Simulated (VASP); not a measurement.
# SiO2 in VASP: single point with LDA

Aim: the single point of SiO2 with LDA.

Everything below comes from runs of VASP 6.6.1. Logs are shortened: lines on timing, memory, paths and dates and some standing lists are left out, and cuts for length are marked.

**1. The cell of the first run**

The cell holds a slab with vacuum, 3 atoms: a = 2.599 Å, b = 2.599 Å, c = 28.129 Å, α = 90.00°, β = 90.00°, γ = 120.00°.

**2. Single point, LDA**

INCAR

```
PREC     = Accurate       # precision mode
ENCUT    = 1000           # plane-wave cutoff, eV
EDIFF    = 1E-6           # SCF threshold, eV
ISMEAR   = 0              # smearing method
SIGMA    = 0.01           # smearing width, eV
LREAL    = False          # projectors in reciprocal space
LASPH    = True           # aspherical terms in the spheres
NELM     = 120            # most SCF steps
ALGO     = Normal         # electronic algorithm
ISIF     = 2              # what is computed and relaxed
LWAVE    = False          # write WAVECAR
LCHARG   = False          # write CHGCAR
LDIPOL   = True         
IDIPOL   = 3            
DIPOL    = 0.5 0.5 0.320
NBANDS   = 15             # bands
GGA_COMPAT= False        
NELMDL   = -8
```

KPOINTS

```
Automatic mesh
0
Gamma
  12 12 1
```

POSCAR

```
SiO2
1.0
    2.5989675079      0.0000000000      0.0000000000
   -1.2994837539      2.2507718854      0.0000000000
    0.0000000000      0.0000000000     28.1290830376
Si O
1 2
Direct
    0.3333333333      0.6666666667      0.3199535508
    0.6666666667      0.3333333333      0.3579920144
    0.6666666667      0.3333333333      0.2819150873
```

Potentials or basis: VASP PAW LDA potentials, release 64 (Si, O_h).

The run is started by

```
$ cat potpaw_LDA.64/Si/POTCAR potpaw_LDA.64/O_h/POTCAR > POTCAR
$ mpirun -np 1 vasp_std > vasp.out
```

OUTCAR:

```text
PREC = Accurate
   ENCUT = 1000
   EDIFF = 1E-6
   ISMEAR = 0
   LREAL = False
   LASPH = True
   NELM = 120
   ISIF = 2
   NELMDL = -8

 ion  position               nearest neighbor table
   1  0.333  0.667  0.320-   3 1.84   3 1.84   3 1.84   2 1.84   2 1.84   2 1.84
   2  0.667  0.333  0.358-   1 1.84   1 1.84   1 1.84
   3  0.667  0.333  0.282-   1 1.84   1 1.84   1 1.84

  LATTYP: Found a hexagonal cell.
 ALAT       =     2.5989675079
 C/A-ratio  =    10.8231761082

  Lattice vectors:

 A1 = (   2.5989675079,   0.0000000000,   0.0000000000)
 A2 = (  -1.2994837539,   2.2507718854,   0.0000000000)
 A3 = (   0.0000000000,   0.0000000000,  28.1290830376)

Analysis of symmetry for initial positions (statically):
=====================================================================
 Subroutine PRICEL returns:
 Original cell was already a primitive cell.

 Routine SETGRP: Setting up the symmetry group for a
 hexagonal supercell.

 Subroutine GETGRP returns: Found 12 space group operations
 (whereof  6 operations were pure point group operations)
 out of a pool of 24 trial point group operations.

The static configuration has the point symmetry C_3v.
 The point group associated with its full space group is D_3h.

Analysis of symmetry for dynamics (positions and initial velocities):
=====================================================================
 Subroutine PRICEL returns:
 Original cell was already a primitive cell.

 Routine SETGRP: Setting up the symmetry group for a
 hexagonal supercell.

 Subroutine GETGRP returns: Found 12 space group operations
 (whereof  6 operations were pure point group operations)
 out of a pool of 24 trial point group operations.

The dynamic configuration has the point symmetry C_3v.
 The point group associated with its full space group is D_3h.

 Subroutine INISYM returns: Found 12 space group operations
 (whereof  6 operations are pure point group operations),
 and found     1 'primitive' translations

----------------------------------------------------------------------------------------

                                     Primitive cell

  volume of cell :     164.5462

  direct lattice vectors                    reciprocal lattice vectors
     2.598967508  0.000000000  0.000000000     0.384768181  0.222146013  0.000000000
    -1.299483754  2.250771885  0.000000000     0.000000000  0.444292026  0.000000000
     0.000000000  0.000000000 28.129083038     0.000000000  0.000000000  0.035550395

  length of vectors
     2.598967508  2.598967508 28.129083038     0.444292026  0.444292026  0.035550395

  position of ions in fractional coordinates (direct lattice)
     0.333333333  0.666666667  0.319953551
     0.666666667  0.333333333  0.357992014
     0.666666667  0.333333333  0.281915087

  ion indices of the primitive-cell ions
   primitive index   ion index
                 1           1
                 2           2
                 3           3

----------------------------------------------------------------------------------------

 KPOINTS: Automatic mesh

Automatic generation of k-mesh.
 Grid dimensions read from file:
 generate k-points for:   12   12    1

 Generating k-lattice:

  Cartesian coordinates                     Fractional coordinates (reciprocal lattice)
     0.032064015  0.018512168  0.000000000     0.083333333 -0.000000000  0.000000000
     0.000000000  0.037024335  0.000000000     0.000000000  0.083333333  0.000000000
     0.000000000  0.000000000  0.035550395     0.000000000  0.000000000  1.000000000

  Length of vectors
     0.037024335  0.037024335  0.035550395

  Shift w.r.t. Gamma in fractional coordinates (k-lattice)
     0.000000000  0.000000000  0.000000000

 Subroutine IBZKPT returns following result:
 ===========================================

 Found     19 irreducible k-points:

 Following reciprocal coordinates:
            Coordinates               Weight
  0.000000  0.000000  0.000000      1.000000
  0.083333  0.000000  0.000000      6.000000
  0.166667  0.000000  0.000000      6.000000
  0.250000  0.000000  0.000000      6.000000
  0.333333 -0.000000  0.000000      6.000000
  0.416667 -0.000000  0.000000      6.000000
[... 11 lines left out ...]
  0.333333  0.250000  0.000000     12.000000
  0.333333  0.333333  0.000000      2.000000
   k-points           NKPTS =     19   k-points in BZ     NKDIM =     19   number of bands    NBANDS=     15
   number of dos      NEDOS =    301   number of ions     NIONS =      3
   total plane-waves  NPLWV = 230496
   dimension x,y,z NGX =    28 NGY =   28 NGZ =  294
   dimension x,y,z NGXF=    56 NGYF=   56 NGZF=  588
   ions per type =               1   2
   NGX,Y,Z   is equivalent  to a cutoff of  17.91, 17.91, 17.38 a.u.
   NGXF,Y,Z  is equivalent  to a cutoff of  35.82, 35.82, 34.75 a.u.
 SYSTEM =  unknown system
   PREC   = accura    normal or accurate (medium, high low for compatibility)
   ISTART =      0    job   : 0-new  1-cont  2-samecut
   ICHARG =      2    charge: 1-file 2-atom 10-const
   ISPIN  =      1    spin polarized calculation?
   LNONCOLLINEAR =      F non collinear calculations
   LSORBIT =      F    spin-orbit coupling
   LASPH  =      T    aspherical Exc in radial PAW
   ENCUT  = 1000.0 eV  73.50 Ry    8.57 a.u.   6.70  6.70 72.53*2*pi/ulx,y,z
   NELM   =    120;   NELMIN=  2; NELMDL= -8     # of ELM steps
   EDIFF  = 0.1E-05   stopping-criterion for ELM
   LREAL  =      F    real-space projection
   EDIFFG = 0.1E-04   stopping-criterion for IOM
   NSW    =      0    number of steps for IOM
   IBRION =     -1    ionic relax: 0-MD 1-quasi-New 2-CG
   NFREE  =      0    steps in history (QN), initial steepest desc. (CG)
   ISIF   =      2    stress and relaxation
   ISYM   =      2    0-nonsym 1-usesym 2-fastsym
   POTIM  = 0.5000    time-step for ionic-motion
   TEBEG  =    0.0;   TEEND  =   0.0 temperature during run
   PSTRESS=    0.0 pullay stress
   NELECT =      16.0000    total number of electrons
   NUPDOWN=      -1.0000    fix difference up-down
   EMIN   =  10.00;   EMAX   =-10.00  energy-range for DOS
   EFERMI =   0.00;   METHOD = LEGACY
   ISMEAR =     0;   SIGMA  =   0.01  broadening in eV -4-tet -1-fermi 0-gaus
   EFERMI_NEDOS =   21; number of points for ismear=-14 and -15
   IALGO  =     38    algorithm
   IMIX   =      4    mixing-type and parameters
     AMIX     =   0.40;   BMIX     =  1.00
     AMIX_MAG =   1.60;   BMIX_MAG =  1.00
  volume/ion in A,a.u.               =      54.85       370.14
  Fermi-wavevector in a.u.,A,eV,Ry     =   0.752810  1.422605  7.710738  0.566723
  Thomas-Fermi vector in A             =   1.850106
   LORBIT       =      0    0 simple, 1 ext, 2 COOP (PROOUT), +10 PAW based schemes
   GGA     = CA    functional components
   LHFCALC =     F    Hartree Fock is set to
   AEXX    =    0.0000 exact exchange contribution
   IVDW    =     0    specifies the selected vdW correction
   LEPSILON=     F    determine dielectric tensor
   LRPA    =     F    only Hartree local field effects (RPA)
 non-spin polarized calculation
 Gauss-broadening in eV      SIGMA  =   0.01
  energy-cutoff  :     1000.00
  volume of cell :      164.55
 maximum number of plane-waves:     11885
 NGX is ok and might be reduce to    28
   NGX = 13   NGY = 13   NGZ =145

 dipolmoment           0.000000      0.000000     -0.000000 electrons x Angstroem

 number of electron      15.9999998 magnetization

 dipolmoment           0.000000      0.000000      0.000000 electrons x Angstroem

 Free energy of the ion-electron system (eV)
  ---------------------------------------------------
  ext. energy  EPLUGINS =         0.00000000
  ---------------------------------------------------
  free energy    TOTEN  =       -22.96433675 eV

  energy without entropy =      -22.96433675  energy(sigma->0) =      -22.96433675

 E-fermi :  -6.4141     XC(G=0):  -2.2713

 val. band max:       -6.5255380078   @ k =   0.3333   0.3333   0.0000
 cond. band min:      -3.0661203563   @ k =   0.0000   0.0000   0.0000
 fundamental gap:      3.4594176515
 Fermi energy:        -6.4141072495

 k-point     1 :       0.0000    0.0000    0.0000
  band No.  band energies     occupation
      1     -28.3514      2.00000
      2     -24.8771      2.00000
      3     -13.0792      2.00000
      4      -8.7346      2.00000
      5      -8.7346      2.00000
      6      -7.7567      2.00000
      7      -7.2680      2.00000
      8      -7.2680      2.00000
      9      -3.0661      0.00000
     10       1.8908      0.00000
     11       2.1830      0.00000
     12       2.5463      0.00000
     13       2.6773      0.00000
     14       3.1571      0.00000
     15       3.3969      0.00000

 k-point     2 :       0.0833    0.0000    0.0000
  band No.  band energies     occupation
      1     -28.2269      2.00000
      2     -24.7812      2.00000
      3     -12.9928      2.00000
      4      -9.4557      2.00000
      5      -8.8567      2.00000
      6      -7.7497      2.00000
      7      -7.6583      2.00000
      8      -7.3562      2.00000
      9      -2.5602      0.00000
     10       2.1604      0.00000
     11       2.3628      0.00000
     12       2.7463      0.00000
     13       2.9256      0.00000
     14       3.4342      0.00000
     15       3.5893      0.00000
[... 275 lines left out ...]
      3     -15.3339      2.00000
      4     -13.3755      2.00000
      5     -11.9648      2.00000
      6     -10.7152      2.00000
      7     -10.3250      2.00000
      8      -6.5642      2.00000
      9      -1.1154      0.00000
     10       1.4108      0.00000
     11       6.3284      0.00000
     12       6.9337      0.00000
     13       8.4533      0.00000
     14       8.8532      0.00000
     15       9.3669      0.00000

 k-point    19 :       0.3333    0.3333    0.0000
  band No.  band energies     occupation
      1     -25.5214      2.00000
      2     -22.8291      2.00000
      3     -14.6746      2.00000
      4     -14.4666      2.00000
      5     -11.6948      2.00000
      6     -10.8897      2.00000
      7     -10.6390      2.00000
      8      -6.5255      2.00000
      9      -0.9910      0.00000
     10       1.4260      0.00000
     11       7.0975      0.00000
     12       7.2382      0.00000
     13       8.2029      0.00000
     14       9.2122      0.00000
     15      10.0958      0.00000

------------------------ aborting loop because EDIFF is reached ----------------------------------------

 vacuum level on the upper side and lower side of the slab       (xc-potential included)        -0.009        -0.009

  FORCE on cell =-STRESS in cart. coord.  units (eV):
  Direction    XX          YY          ZZ          XY          YZ          ZX
  --------------------------------------------------------------------------------------
  -------------------------------------------------------------------------------------
  Total       -0.6238796     -0.6238796      0.1760751     -0.0000000      0.0000000      0.0000000
  in kB       -6.0746812     -6.0746812      1.7144334     -0.0000000      0.0000000      0.0000000
  external PRESSURE =      -3.4783097 kB  Pullay stress =       0.0000000 kB

 VOLUME and BASIS-vectors are now :
 -----------------------------------------------------------------------------
  energy-cutoff  :     1000.00
  volume of cell :      164.55
      direct lattice vectors                 reciprocal lattice vectors
     2.598967508  0.000000000  0.000000000     0.384768181  0.222146013  0.000000000
    -1.299483754  2.250771885  0.000000000     0.000000000  0.444292026  0.000000000
     0.000000000  0.000000000 28.129083038     0.000000000  0.000000000  0.035550395

 POSITION                                       TOTAL-FORCE (eV/Angst)
 -----------------------------------------------------------------------------------
     -0.00000      1.50051      9.00000        -0.000000      0.000000      0.000000
      1.29948      0.75026     10.06999         0.000000     -0.000000      0.084940
      1.29948      0.75026      7.93001         0.000000     -0.000000     -0.084940
 -----------------------------------------------------------------------------------
    total drift:                               -0.000000      0.000000      0.000008

  FREE ENERGIE OF THE ION-ELECTRON SYSTEM (eV)
  ---------------------------------------------------
  free  energy   TOTEN  =       -22.9643367489 eV

  energy  without entropy=      -22.9643367489  energy(sigma->0) =      -22.96433675

 vacuum level on the upper side and lower side of the slab         2.454         2.454
```

Wall time 3.3 min (1 thread of Intel Xeon Platinum 8259CL at 2.50GHz (Skylake/Cascade Lake), shared host); peak memory 0.43 GiB.

What came out:

```yaml
Free_energy: -22.9643 eV
Largest_force: 0.085 eV/Å
Band_gap_on_the_k_mesh: 3.46 eV (least direct gap 4.04 eV)
```

Forces on the atoms (eV/Å):
```
Si   0.000  0.000  0.000
O    0.000  0.000  0.085
O    0.000  0.000 -0.085
```
